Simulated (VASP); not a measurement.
Here is a VASP 6.6.1 calculation.

Contents of INCAR:

```
SYSTEM = Ga2S
  ALGO = Normal
  EDIFF = 1E-6
  EDIFFG = -0.08
  ENCUT = 600
  GGA = PE
  IBRION = 2
  ISIF = 3
  ISMEAR = 0
  LASPH = .TRUE.
  LCHARG = .FALSE.
  LREAL = .FALSE.
  LWAVE = .FALSE.
  NELM = 100
  NSW = 36
  PREC = Accurate
  SIGMA = 0.15
```

Contents of KPOINTS:

```
k-points
0
G
  4 4 3
  0 0 0
```

The input POSCAR:

```
Ga2S
1.0
    3.1851958700     -1.8507036600      0.0000000000
    3.1851958700      1.8507036600      0.0000000000
   -0.0094690300      0.0000000000      4.5679398400
Ga S
2 1
Direct
    0.3186658900      0.3186658900      0.2891211500
    0.6813341100      0.6813341100      0.7108788500
    0.0000000000      0.0000000000      0.0000000000
```

Potentials or basis: VASP PAW PBE potentials, release 64 (Ga_d, S).

Command:

```sh
$ cat potpaw_PBE.64/Ga_d/POTCAR potpaw_PBE.64/S/POTCAR > POTCAR
$ mpirun -np 1 vasp_std > vasp.out
```

Task: Predict the relaxed cell.

Result: a = 3.823 Å, b = 3.823 Å, c = 4.771 Å, α = 89.63°, β = 89.63°, γ = 60.45°.

Task: What does it give for the band gap on the k mesh?

Result: Zero (bands 16 and 17 overlap by 1.72 eV).

Task: Predict the relaxed volume.

Result: 20.22 Å³/atom.

Task: Estimate the space group after relaxing (to 0.1 Å).

Result: C2/m (No. 12).

Stress tensor (GPa, compression positive):
```
-0.32  0.00  0.13
 0.00 -0.39  0.00
 0.13  0.00 -0.36
```

Caveat: the k points lie up to 0.47 Å⁻¹ apart in the final cell, too coarse for converged energies and pressures of a metal.

The PBE cell relaxation behind this (3 atoms in its input) took 1.8 min (wall time) on one MPI rank of Intel Xeon Platinum 8259CL (Skylake/Cascade Lake). The host was shared with other jobs, which can slow a run.
